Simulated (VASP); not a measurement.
# AlN (P6_3mc) in VASP: further runs, part 2 of 2

VASP 6.6.1. Earlier steps stand in the parts before.

## 3. Single point, PBE

This run uses another cell than the first one, of 14.97 Å³/atom, 1.406 times its volume.

INCAR reads:

```
SYSTEM = AlN
  PREC = Accurate
  ENCUT = 520
  EDIFF = 1E-7
  ISMEAR = 0
  SIGMA = 0.1
  LREAL = .False.
  LASPH = .True.
  NELM = 80
  ALGO = Normal
  ISIF = 2
  LWAVE = .False.
  LCHARG = .False.
  GGA = PE
  NBANDS = 16
```

KPOINTS reads:

```
Automatic mesh
0
Gamma
  6 6 4
  0 0 0
```

POSCAR reads:

```
AlN
1.0
    3.4793693580      0.0000000000      0.0000000000
   -1.7396846790      3.0132222532      0.0000000000
    0.0000000000      0.0000000000      5.7107674597
Al N
2 2
Direct
    0.3333333333      0.6666666667      0.0000468390
    0.6666666667      0.3333333333      0.5000468390
    0.3333333333      0.6666666667      0.3749531610
    0.6666666667      0.3333333333      0.8749531610
```

Potentials or basis: VASP PAW PBE potentials, release 64 (Al, N).

Command:

```bash
$ cat potpaw_PBE.64/Al/POTCAR potpaw_PBE.64/N/POTCAR > POTCAR
$ mpirun -np 1 vasp_std > vasp.out
```

OUTCAR:

```text
SYSTEM = AlN
   PREC = Accurate
   ENCUT = 520
   EDIFF = 1E-7
   ISMEAR = 0
   LREAL = .False.
   LASPH = .True.
   NELM = 80
   ISIF = 2
   GGA = PE

 ion  position               nearest neighbor table
   1  0.333  0.667  0.000-   4 2.13   4 2.13   4 2.13   3 2.14
   2  0.667  0.333  0.500-   3 2.13   3 2.13   3 2.13   4 2.14
   3  0.333  0.667  0.375-   2 2.13   2 2.13   2 2.13   1 2.14
   4  0.667  0.333  0.875-   1 2.13   1 2.13   1 2.13   2 2.14

  LATTYP: Found a hexagonal cell.
 ALAT       =     3.4793693580
 C/A-ratio  =     1.6413225709
[... 593 lines left out ...]
  Direction    XX          YY          ZZ          XY          YZ          ZX
  --------------------------------------------------------------------------------------
  -------------------------------------------------------------------------------------
  Total      -12.1060459    -12.1060459    -12.8949869      0.0000000      0.0000000      0.0000000
  in kB     -323.9565179   -323.9565179   -345.0684952      0.0000000      0.0000000      0.0000000
  external PRESSURE =    -330.9938437 kB  Pullay stress =       0.0000000 kB

 VOLUME and BASIS-vectors are now :
 -----------------------------------------------------------------------------
  energy-cutoff  :      520.00
  volume of cell :       59.87
      direct lattice vectors                 reciprocal lattice vectors
     3.479369358  0.000000000  0.000000000     0.287408406  0.165935320  0.000000000
    -1.739684679  3.013222253  0.000000000     0.000000000  0.331870641  0.000000000
     0.000000000  0.000000000  5.710767460     0.000000000  0.000000000  0.175107813

 POSITION                                       TOTAL-FORCE (eV/Angst)
 -----------------------------------------------------------------------------------
     -0.00000      2.00881      0.00027        -0.000000     -0.000000     -0.154783
      1.73968      1.00441      2.85565         0.000000      0.000000     -0.154783
     -0.00000      2.00881      2.14127         0.000000     -0.000000      0.154783
      1.73968      1.00441      4.99665        -0.000000      0.000000      0.154783
 -----------------------------------------------------------------------------------
    total drift:                               -0.000000      0.000000      0.000966

  FREE ENERGIE OF THE ION-ELECTRON SYSTEM (eV)
  ---------------------------------------------------
  free  energy   TOTEN  =       -27.3772376112 eV

  energy  without entropy=      -27.3772376112  energy(sigma->0) =      -27.37723761
```

stdout:

```text
POSCAR found type information on POSCAR AlN
 POSCAR found :  2 types and       4 ions
 scaLAPACK will be used
 LDA part: xc-table for (Slater+PW92), standard interpolation
 POSCAR, INCAR and KPOINTS ok, starting setup
 FFT: planning ... GRIDC
 FFT: planning ... GRID_SOFT
 FFT: planning ... GRID
 WAVECAR not read
 entering main loop
```

Run time: 41 s. Hardware: 1 thread of Intel Xeon 8259CL, shared host; peak memory 0.14 GiB.

Results:

- Free energy: -27.3772 eV
- Pressure: -33.1 GPa
- Largest force: 0.155 eV/Å
- Band gap on the k mesh: 1.45 eV, direct

Forces on the atoms (eV/Å):
```
Al   0.000  0.000 -0.155
Al   0.000  0.000 -0.155
N    0.000  0.000  0.155
N    0.000  0.000  0.155
```

## 4. Relaxation of cell and atoms, PBE

This run uses another cell than the first one, of 14.97 Å³/atom, 1.406 times its volume.

INCAR reads:

```
SYSTEM = AlN
  PREC = Accurate
  ENCUT = 600
  EDIFF = 1E-6
  ISMEAR = 0
  SIGMA = 0.1
  LREAL = .False.
  LASPH = .True.
  NELM = 60
  ALGO = Normal
  ISIF = 3
  LWAVE = .False.
  LCHARG = .False.
  GGA = PE
  IBRION = 2
  NSW = 80
  EDIFFG = -0.05
```

KPOINTS is that of step 3.

POSCAR is that of step 3.

Command:

```bash
$ cat potpaw_PBE.64/Al/POTCAR potpaw_PBE.64/N/POTCAR > POTCAR
$ mpirun -np 1 vasp_std > vasp.out
```

Wall time 2 min (1 thread of Intel Xeon 8259CL, shared host); peak memory 0.16 GiB.

It converged, with:

```yaml
Free_energy: -29.8026 eV
Relaxed_volume: 10.62 Å³/atom
Relaxed_cell: a = 3.128 Å, b = 3.128 Å, c = 5.014 Å, α = 90.00°, β = 90.00°, γ = 120.00°
Space_group_after_relaxing_to_0.05_Å: P6_3mc (No. 186)
Energy_gained_by_relaxing: 605.6 meV/atom
Ionic_steps: 7
Pressure_after_relaxing: 0.2 GPa
Largest_force_after_relaxing: 0.006 eV/Å
Band_gap_on_the_k_mesh: 4.06 eV, direct
```

Forces on the atoms (eV/Å):
```
Al   0.000  0.000  0.006
Al   0.000  0.000  0.006
N    0.000  0.000 -0.006
N    0.000  0.000 -0.006
```

Step by step:
```tsv
step	energy change (eV)	largest force (eV/Å)	pressure (GPa)	volume (Å³)
1	0.0000	0.1548	-33.18	59.87
2	-1.8241	0.1630	37.42	36.82
3	-2.4144	0.1351	-0.35	42.62
4	-2.4138	0.1357	1.08	42.32
5	-2.4202	0.0833	-0.92	42.73
6	-2.4203	0.0787	-1.09	42.77
7	-2.4222	0.0062	0.15	42.48
```

Final structure:
```xyz
4
Lattice="3.1279 0.0000 0.0000 -1.5640 2.7088 0.0000 0.0000 0.0000 5.0137" Properties=species:S:1:pos:R:3 pbc="T T T"
Al    0.0000    1.8059    4.9969
Al    1.5640    0.9030    2.4901
N     0.0000    1.8059    1.8969
N     1.5640    0.9030    4.4037
```

Levels at points of the mesh, in eV from the valence-band top:
```
           k point  band 4  band 5  band 6  band 7  band 8  band 9  band 10  band 11  band 12
(0.00, 0.00, 0.00)   -0.85   -0.85   -0.21   -0.21    0.00    4.06     6.53    10.48    11.04
(0.50, 0.00, 0.00)   -4.13   -3.30   -2.06   -1.75   -0.69    5.76     5.77     8.04    10.16
(0.00, 0.00, 0.50)   -3.31   -0.54   -0.54   -0.54   -0.54    6.33     6.33    10.18    10.18
(0.50, 0.00, 0.50)   -5.54   -1.45   -1.45   -1.35   -1.35    5.25     5.25     9.15     9.15
```

Caveat: the volume moved by over 15 % at a fixed basis, so the end points are rough; the relaxation stopped at a loose force limit of 0.05 eV/Å, so its end isn't a converged minimum.

## 5. The runs side by side

| task | cell | cutoff (eV) | gap on the mesh (eV) | pressure (GPa) | largest force (eV/Å) |
| --- | --- | --- | --- | --- | --- |
| single point | a = 3.130, b = 3.130, c = 5.019 Å, angles 90.0, 90.0, 120.0°, 4 atoms | 520 | 4.05 | -0.3 | 0.01 |
| single point | a = 3.479, b = 3.479, c = 5.711 Å, angles 90.0, 90.0, 120.0°, 4 atoms | 520 | 1.45 | -33.1 | 0.15 |
| relaxation of cell and atoms | relaxed from a = 3.479, b = 3.479, c = 5.711 Å, angles 90.0, 90.0, 120.0°, 4 atoms | 600 | 4.06 | 0.2 | 0.01 |

Alike in all rows: level PBE; potentials or basis VASP PAW PBE potentials, release 64 (Al, N); no spin polarisation; k mesh 6 × 6 × 4; smearing gaussian 0.1 eV.

Caveats: the volume moved by over 15 % at a fixed basis, so the end points are rough (some runs); the relaxation stopped at a loose force limit of 0.05 eV/Å, so its end isn't a converged minimum (some runs).

Total energies depend on the potentials used, so only differences within one code and one set of settings carry meaning.
